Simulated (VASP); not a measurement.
Mo8AsS15 (a cell with a defect): single point with PBE

System: Mo8AsS15 (a cell with a defect).

```
Mo As S
1.0
     6.33800    0.00000    0.00000
    -3.16900    5.48887    0.00000
     0.00000    0.00000   12.32400
Mo As S
8 1 15
Direct
  0.16667 0.33333 0.25021
  0.16682 0.83341 0.24979
  0.66659 0.33318 0.24979
  0.66659 0.83341 0.24979
  0.33414 0.16586 0.75198
  0.33414 0.66828 0.75198
  0.83172 0.16586 0.75198
  0.83333 0.66667 0.75073
  0.16667 0.33333 0.60869
  0.16740 0.83370 0.62463
  0.66630 0.33260 0.62463
  0.66630 0.83370 0.62463
  0.33317 0.16683 0.12295
  0.33317 0.66634 0.12295
  0.83366 0.16683 0.12295
  0.83333 0.66667 0.12302
  0.16667 0.33333 0.87603
  0.16391 0.83196 0.87825
  0.66804 0.33609 0.87825
  0.66804 0.83196 0.87825
  0.33342 0.16658 0.37720
  0.33342 0.66683 0.37720
  0.83317 0.16658 0.37720
  0.83333 0.66667 0.37691
```

| Property | Result |
| --- | --- |
| Program | VASP 6.6.1 |
| Task | single point |
| Functional | PBE |
| Potentials or basis | VASP PAW PBE potentials, release 64 (Mo_sv, As, S) |
| Cutoff | 520 eV |
| k mesh | 4 × 4 × 2 |
| Occupations | fermi-dirac, width 0.01 eV |
| Spin | no spin polarisation |

| Property | Result |
| --- | --- |
| Largest force | 0.047 eV/Å |

Forces on the atoms (eV/Å):
```
Mo   0.000  0.000 -0.007
Mo   0.002  0.001 -0.008
Mo   0.000 -0.002 -0.008
Mo  -0.002  0.001 -0.008
Mo   0.021 -0.012  0.017
Mo   0.000  0.024  0.017
Mo  -0.021 -0.012  0.017
Mo   0.000  0.000  0.005
As   0.000  0.000 -0.047
S    0.000  0.000  0.005
S    0.000  0.000  0.005
S    0.000  0.000  0.005
S    0.002 -0.001  0.012
S    0.000  0.002  0.012
S   -0.002 -0.001  0.012
S    0.000  0.000  0.014
S    0.000  0.000  0.006
S   -0.001  0.000 -0.008
S    0.000  0.001 -0.008
S    0.001  0.000 -0.008
S    0.000  0.000 -0.005
S    0.000  0.000 -0.005
S    0.000  0.000 -0.005
S    0.000  0.000 -0.011
```

Levels at points of the mesh, in eV from the Fermi level:
```csv
k point,band 101,band 102,band 103,band 104,band 105,band 106,band 107,band 108
"(0.00, 0.00, 0.00)",-0.97,-0.88,-0.88,-0.30,0.65,0.65,0.65,1.12
"(0.50, 0.00, 0.00)",-1.45,-1.31,-1.14,-0.85,0.47,0.48,0.53,0.56
"(0.00, 0.00, 0.50)",-0.89,-0.89,-0.82,-0.35,0.64,0.65,0.65,1.12
"(0.50, 0.00, 0.50)",-1.43,-1.31,-1.14,-0.88,0.55,0.57,0.69,0.71
```

It took 3.4 min on 1 × NVIDIA H100 80GB with 1 thread of AMD EPYC 7R13 Processor (Zen 3), with other jobs on the host, peak memory 1.6 GiB.

Caveat: the cell carries a net charge on a neutralising background, which shifts energy and pressure; the cell is charged against a uniform background, so pressure and absolute levels hang on convention.
